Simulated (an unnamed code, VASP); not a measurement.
# Two plane-wave programs on KAg

```
K Ag
1.0
     4.15027    0.00036    0.00169
     0.00038    4.14178   -0.00108
     0.00430   -0.00246    8.16714
K Ag
2 2
Direct
  0.50011 0.49982 0.24987
  0.49942 0.50061 0.74994
  0.00070 0.99998 0.00199
  0.99977 0.99959 0.49819
```

Change from the starting cell: cell x2, atoms moved at random (sigma 0.15 Å) and cell strained at random (1.5 %), then relaxed without symmetry.

Alike in both runs: functional PBE; k mesh 6 × 6 × 4; occupations gaussian, width 0.2 eV; no spin polarisation.

The unnamed code relaxed the structure, and its values are those at the end. VASP's run is a single point on that final structure, the one shown.

```csv
,VASP,unnamed code
version,VASP 6.6.1,unnamed code
potentials or method,"VASP PAW PBE potentials, release 64 (K_sv, Ag)","scalar-relativistic, plane waves, PAW"
plane-wave cutoff (eV),520,420
valence electrons in the cell,40,56
```

|  | VASP | unnamed code | unnamed code less VASP |
| --- | --- | --- | --- |
| gap on the k mesh at the Fermi level (eV) | none | none | - |
| pressure (GPa) | 0.0 | 0.0 | 0.00 |
| rms of the force components (eV/Å) | 0.003 | 0.003 | +0.0001 |

A gap of «none» marks a metal or a gap that the smearing closes. VASP's potentials hold 40 valence electrons a cell and the unnamed code's 56, so a difference there can come from the potentials and not from the codes.

Cost of the runs:

|  | unnamed code | VASP |
| --- | --- | --- |
| wall time | 184 s | not given |
| run on | 1 thread | 1 core |
| processor | Arm Neoverse V1 | Intel Xeon 8259CL |
| launch command | `dft run input.yaml --threads 1 --pin off --max-ram 2048MiB --backend cpu --events-out ev --progress --plain --runs-dir out` | `mpirun -np 1 vasp_std > vasp.out` |

Each run was timed once on a host shared with other jobs, which can slow it. The unnamed code's time covers its whole relaxation, of 5 steps. The unnamed code was a development build. These times show the scale of the cost.
